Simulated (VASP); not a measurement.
# YRe3 in VASP: further runs

The runs below take YRe3 through single point, with PBE, r2SCAN.

Program: VASP 6.6.1. These are calculated values, not measurements. Logs are shortened: lines on timing, memory, paths and dates and some standing lists are left out, and cuts for length are marked.

## (1) The cell of the first run

Symmetry: P4/mmm, No. 123, tetragonal system. The conventional cell has a = 4.114 Å, b = 4.114 Å, c = 4.156 Å, α = 90.00°, β = 90.00°, γ = 90.00°. Y (site symmetry 4/mmm) has 12 Re at 2.91 to 2.92 Å within 3.8 Å. Within 3.8 Å of Re (site symmetry 4/mmm) lie 4 Y at 2.91 Å and 8 Re at 2.92 Å. Re (site symmetry mmm) has 8 Re at 2.91 to 2.92 Å and 4 Y at 2.92 Å within 3.8 Å.

## (2) Single point, PBE

INCAR reads:

```
SYSTEM = YRe3
PREC     = Accurate       ! precision mode
ENCUT    = 520            ! plane-wave cutoff, eV
EDIFF    = 1E-6           ! SCF threshold, eV
ISMEAR   = 0              ! smearing method
SIGMA    = 0.05           ! smearing width, eV
LREAL    = .FALSE.        ! projectors in reciprocal space
LASPH    = .TRUE.         ! aspherical terms in the spheres
NELM     = 60             ! most SCF steps
ALGO     = Fast           ! electronic algorithm
ISIF     = 2              ! what is computed and relaxed
LWAVE    = .FALSE.        ! write WAVECAR
LCHARG   = .FALSE.        ! write CHGCAR
GGA      = PE             ! functional
NBANDS   = 24             ! bands
```

KPOINTS reads:

```
Automatic mesh
0
G
  8 8 8
  0 0 0
```

POSCAR reads:

```
YRe3
1.0
    4.1555071641      0.0000000000      0.0000000000
    0.0000000000      4.1143635288      0.0000000000
    0.0000000000      0.0000000000      4.1143635288
Y Re
1 3
Direct
    0.0000000000      0.0000000000      0.0000000000
    0.0000000000      0.5000000000      0.5000000000
    0.5000000000      0.5000000000      0.0000000000
    0.5000000000      0.0000000000      0.5000000000
```

Potentials or basis: VASP PAW PBE potentials, release 64 (Y_sv, Re).

Started as:

```console
$ cat potpaw_PBE.64/Y_sv/POTCAR potpaw_PBE.64/Re/POTCAR > POTCAR
$ mpirun -np 1 vasp_std > vasp.out
```

OUTCAR:

```text
SYSTEM = YRe3
   PREC = Accurate
   ENCUT = 520
   EDIFF = 1E-6
   ISMEAR = 0
   LREAL = .FALSE.
   LASPH = .TRUE.
   NELM = 60
   ISIF = 2
   GGA = PE

 ion  position               nearest neighbor table
   1  0.000  0.000  0.000-   2 2.91   2 2.91   2 2.91   2 2.91   4 2.92   4 2.92   3 2.92   3 2.92
                             3 2.92   4 2.92   4 2.92   3 2.92
   2  0.000  0.500  0.500-   1 2.91   1 2.91   1 2.91   1 2.91   3 2.92   4 2.92   4 2.92   3 2.92
                             3 2.92   4 2.92   3 2.92   4 2.92
   3  0.500  0.500  0.000-   4 2.91   4 2.91   4 2.91   4 2.91   2 2.92   1 2.92   1 2.92   2 2.92
                             1 2.92   2 2.92   2 2.92   1 2.92
   4  0.500  0.000  0.500-   3 2.91   3 2.91   3 2.91   3 2.91   2 2.92   2 2.92   1 2.92   1 2.92
                             1 2.92   2 2.92   1 2.92   2 2.92

  LATTYP: Found a simple tetragonal cell.
 ALAT       =     4.1143635288
 C/A-ratio  =     1.0100000000

  Lattice vectors:

 A1 = (   0.0000000000,   4.1143635288,   0.0000000000)
 A2 = (   0.0000000000,   0.0000000000,   4.1143635288)
 A3 = (   4.1555071641,   0.0000000000,   0.0000000000)

Analysis of symmetry for initial positions (statically):
=====================================================================
 Subroutine PRICEL returns:
 Original cell was already a primitive cell.

 Routine SETGRP: Setting up the symmetry group for a
 simple tetragonal supercell.

 Subroutine GETGRP returns: Found 16 space group operations
 (whereof 16 operations were pure point group operations)
 out of a pool of 16 trial point group operations.

The static configuration has the point symmetry D_4h.

Analysis of symmetry for dynamics (positions and initial velocities):
=====================================================================
 Subroutine PRICEL returns:
 Original cell was already a primitive cell.

 Routine SETGRP: Setting up the symmetry group for a
 simple tetragonal supercell.

 Subroutine GETGRP returns: Found 16 space group operations
 (whereof 16 operations were pure point group operations)
 out of a pool of 16 trial point group operations.

The dynamic configuration has the point symmetry D_4h.

 Subroutine INISYM returns: Found 16 space group operations
 (whereof 16 operations are pure point group operations),
 and found     1 'primitive' translations

----------------------------------------------------------------------------------------

[... 92 lines left out ...]
   LSORBIT =      F    spin-orbit coupling
   LASPH  =      T    aspherical Exc in radial PAW
   ENCUT  =  520.0 eV  38.22 Ry    6.18 a.u.   7.73  7.65  7.65*2*pi/ulx,y,z
   NELM   =     60;   NELMIN=  2; NELMDL= -5     # of ELM steps
   EDIFF  = 0.1E-05   stopping-criterion for ELM
   LREAL  =      F    real-space projection
   EDIFFG = 0.1E-04   stopping-criterion for IOM
   NSW    =      0    number of steps for IOM
   IBRION =     -1    ionic relax: 0-MD 1-quasi-New 2-CG
   NFREE  =      0    steps in history (QN), initial steepest desc. (CG)
   ISIF   =      2    stress and relaxation
   ISYM   =      2    0-nonsym 1-usesym 2-fastsym
   POTIM  = 0.5000    time-step for ionic-motion
   TEBEG  =    0.0;   TEEND  =   0.0 temperature during run
   PSTRESS=    0.0 pullay stress
   NELECT =      32.0000    total number of electrons
   NUPDOWN=      -1.0000    fix difference up-down
   EMIN   =  10.00;   EMAX   =-10.00  energy-range for DOS
   EFERMI =   0.00;   METHOD = LEGACY
   ISMEAR =     0;   SIGMA  =   0.05  broadening in eV -4-tet -1-fermi 0-gaus
   EFERMI_NEDOS =   21; number of points for ismear=-14 and -15
   IALGO  =     68    algorithm
   IMIX   =      4    mixing-type and parameters
     AMIX     =   0.40;   BMIX     =  1.00
     AMIX_MAG =   1.60;   BMIX_MAG =  1.00
  volume/ion in A,a.u.               =      17.59       118.68
  Fermi-wavevector in a.u.,A,eV,Ry     =   1.259066  2.379289 21.568585  1.585246
  Thomas-Fermi vector in A             =   2.392644
   LORBIT       =      0    0 simple, 1 ext, 2 COOP (PROOUT), +10 PAW based schemes
   GGA     = PE    functional components
   LHFCALC =     F    Hartree Fock is set to
   AEXX    =    0.0000 exact exchange contribution
   IVDW    =     0    specifies the selected vdW correction
   LEPSILON=     F    determine dielectric tensor
   LRPA    =     F    only Hartree local field effects (RPA)
 non-spin polarized calculation
 RMM-DIIS sequential band-by-band and
 Gauss-broadening in eV      SIGMA  =   0.05
  energy-cutoff  :      520.00
  volume of cell :       70.34
 maximum number of plane-waves:      1932
 NGX is ok and might be reduce to    32

 number of electron      32.0000001 magnetization

 Free energy of the ion-electron system (eV)
  ---------------------------------------------------
  ext. energy  EPLUGINS =         0.00000000
  ---------------------------------------------------
  free energy    TOTEN  =       -40.84154699 eV

  energy without entropy =      -40.83613570  energy(sigma->0) =      -40.83884134

 E-fermi :   5.9730     XC(G=0): -12.5826

 val. band max:        5.9708168971   @ k =   0.3750   0.3750   0.3750
 cond. band min:       5.9753548692   @ k =   0.5000   0.5000   0.0000
 fundamental gap:      0.0045379721
 Fermi energy:         5.9730128006

 k-point     1 :       0.0000    0.0000    0.0000
  band No.  band energies     occupation
      1     -34.5455      2.00000
      2     -14.7453      2.00000
      3     -14.7428      2.00000
      4     -14.7428      2.00000
      5      -1.9568      2.00000
      6       1.1284      2.00000
[... 637 lines left out ...]
     23      10.5089      0.00000
     24      10.6080      0.00000

 [... further k-points ...]
[... 5 lines left out ...]
  --------------------------------------------------------------------------------------
  -------------------------------------------------------------------------------------
  Total       -0.7043736     -1.2582265     -1.2582265      0.0000000      0.0000000      0.0000000
  in kB      -16.0429522    -28.6576161    -28.6576161      0.0000000      0.0000000      0.0000000
  external PRESSURE =     -24.4527282 kB  Pullay stress =       0.0000000 kB

 VOLUME and BASIS-vectors are now :
 -----------------------------------------------------------------------------
  energy-cutoff  :      520.00
  volume of cell :       70.34
      direct lattice vectors                 reciprocal lattice vectors
     4.155507164  0.000000000  0.000000000     0.240644514  0.000000000  0.000000000
     0.000000000  4.114363529  0.000000000     0.000000000  0.243050959  0.000000000
     0.000000000  0.000000000  4.114363529     0.000000000  0.000000000  0.243050959

 POSITION                                       TOTAL-FORCE (eV/Angst)
 -----------------------------------------------------------------------------------
      0.00000      0.00000      0.00000         0.000000      0.000000      0.000000
      0.00000      2.05718      2.05718         0.000000      0.000000      0.000000
      2.07775      2.05718      0.00000         0.000000      0.000000      0.000000
      2.07775      0.00000      2.05718         0.000000      0.000000      0.000000
 -----------------------------------------------------------------------------------
    total drift:                                0.000000     -0.000000     -0.000000

  FREE ENERGIE OF THE ION-ELECTRON SYSTEM (eV)
  ---------------------------------------------------
  free  energy   TOTEN  =       -40.8415469941 eV

  energy  without entropy=      -40.8361356956  energy(sigma->0) =      -40.83884134
```

OSZICAR:

```text
N       E                     dE             d eps       ncg     rms          rms(c)
DAV:   1     0.125749457515E+03    0.12575E+03   -0.15257E+04  7192   0.159E+03
DAV:   2    -0.298897519014E+02   -0.15564E+03   -0.14338E+03  6408   0.495E+02
DAV:   3    -0.425423818747E+02   -0.12653E+02   -0.11486E+02  7072   0.111E+02
[... 24 lines left out ...]
RMM:  28    -0.408415430501E+02   -0.17257E-05   -0.18361E-05  4481   0.598E-02    0.135E-02
RMM:  29    -0.408415444647E+02   -0.14146E-05   -0.16618E-05  4377   0.557E-02    0.438E-03
RMM:  30    -0.408415454873E+02   -0.10226E-05   -0.11023E-05  4202   0.531E-02    0.130E-02
RMM:  31    -0.408415464386E+02   -0.95132E-06   -0.10918E-05  4129   0.540E-02    0.486E-03
RMM:  32    -0.408415469941E+02   -0.55556E-06   -0.64487E-06  3968   0.548E-02
   1 F= -.40841547E+02 E0= -.40838841E+02  d E =-.541130E-02
```

It took 1.7 min on 1 thread of Intel Xeon 6975P-C (Granite Rapids), shared host; peak memory 0.28 GiB.

What came out:

| Quantity | Value |
| --- | --- |
| Free energy | -40.8415 eV |
| Pressure | -2.4 GPa |
| Band gap on the k mesh | zero (bands 16 and 17 overlap by 2.08 eV) |

Caveat: spin-orbit coupling is left out, which moves the levels of the heavy elements.

## (3) Single point, r2SCAN

This run uses another cell than the first one, of 17.41 Å³/atom.

Changes to POSCAR since step 2:

```diff
@@ -2,3 +2,3 @@
 1.0
-    4.1555071641      0.0000000000      0.0000000000
+    4.1143635288      0.0000000000      0.0000000000
     0.0000000000      4.1143635288      0.0000000000
```

INCAR.step1 reads:

```
ALGO = Normal
EDIFF = 1E-4
ENCUT = 520
GGA = PE
ISMEAR = 0
LASPH = True
LCHARG = False
LREAL = False
LWAVE = True
NBANDS = 24
NELM = 80
PREC = Accurate
SIGMA = 0.05
```

INCAR.step2 reads:

```
ALGO = Normal
EDIFF = 1E-6
ENCUT = 520
ISIF = 2
ISMEAR = 0
ISTART = 1
LASPH = True
LCHARG = False
LMIXTAU = True
LREAL = False
LWAVE = False
METAGGA = R2SCAN
NBANDS = 24
NELM = 80
PREC = Accurate
SIGMA = 0.05
```

KPOINTS reads:

```
k-points
0
Gamma
  8 8 8
```

Potentials or basis: VASP PAW PBE potentials, release 64 (Y_sv, Re).

Started as:

```console
$ cat potpaw_PBE.64/Y_sv/POTCAR potpaw_PBE.64/Re/POTCAR > POTCAR
$ cp INCAR.step1 INCAR
$ mpirun -np 1 vasp_std > vasp.out
$ cp INCAR.step2 INCAR
$ mpirun -np 1 vasp_std > vasp.out
```

Wall time 70 s (1 thread of Intel Xeon 6975P-C (Granite Rapids), shared host); peak memory 0.23 GiB.

It converged, with:

```
Free energy            : -174.5628 eV
Pressure               : -2.9 GPa
Band gap on the k mesh : zero (bands 16 and 17 overlap by 2.17 eV)
```

Levels at points of the mesh, in eV from the Fermi level:
| k point | band 13 | band 14 | band 15 | band 16 | band 17 | band 18 | band 19 | band 20 |
| --- | --- | --- | --- | --- | --- | --- | --- | --- |
| (0.00, 0.00, 0.00) | -0.58 | -0.58 | 1.90 | 1.90 | 3.36 | 3.47 | 3.47 | 3.47 |
| (0.50, 0.00, 0.00) | -1.89 | -1.89 | -0.63 | -0.20 | 0.32 | 0.62 | 0.62 | 2.26 |
| (0.50, 0.50, 0.00) | -1.83 | -1.72 | -1.54 | -0.33 | -0.06 | 0.09 | 0.09 | 0.95 |
| (0.50, 0.50, 0.50) | -0.66 | -0.66 | -0.03 | 0.06 | 0.06 | 1.73 | 1.73 | 1.73 |

Caveat: the PAW data sets were made with another functional, which shifts forces and pressure a little; spin-orbit coupling is left out, which moves the levels of the heavy elements.

[end of part 1 of 2]

The gap in the log of VASP goes by the Fermi energy; the results here count the filled bands.